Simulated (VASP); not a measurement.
Wanted: the native input for a VASP 6.6.1 run.

| Property | Result |
| --- | --- |
| Task | single point |
| Functional | LDA |
| Potentials or basis | VASP PAW LDA potentials, release 64 (Co) |
| Cutoff | 520 eV |
| k mesh | 10 × 10 × 10 |
| Occupations | fermi-dirac, width 0.136057 eV |
| Spin | no spin polarisation |
| Dipole correction | no |
| Further INCAR settings | ALGO = Normal; EDIFF = 1e-07; NBANDS = 16 |

The structure of Co lies in POSCAR:

```
Co
1.0
    0.0000000000      2.3984364816      2.3984364816
    2.3984364816      0.0000000000      2.3984364816
    2.3984364816      2.3984364816      0.0000000000
Co
2
Direct
    0.0000000000      0.0000000000      0.0000000000
    0.2500000000      0.2500000000      0.2500000000
```

The input as run:

INCAR

```
SYSTEM = Co
PREC = Accurate
ENCUT = 520
EDIFF = 1E-7
ISMEAR = -1
SIGMA = 0.13605693000000002
LREAL = .False.
LASPH = .True.
NELM = 100
ALGO = Normal
ISIF = 2
LWAVE = .False.
LCHARG = .False.
GGA = CA
NBANDS = 16
```

KPOINTS

```
regular mesh
0
Gamma
  10 10 10
  0 0 0
```

Potentials or basis: VASP PAW LDA potentials, release 64 (Co).

The run is started by

```console
$ cat potpaw_LDA.64/Co/POTCAR > POTCAR
$ mpirun -np 1 vasp_std > vasp.out
```

It gave:

```
Pressure               : -1.6 GPa
Band gap on the k mesh : zero (band 9 reaches 7.43 eV, above the bottom of band 10 at 6.53 eV)
```

Caveat: the run has no spin polarisation.

It took 24 s on 1 thread of Intel Xeon 6975P-C, with other jobs on the host, peak memory 0.15 GiB.
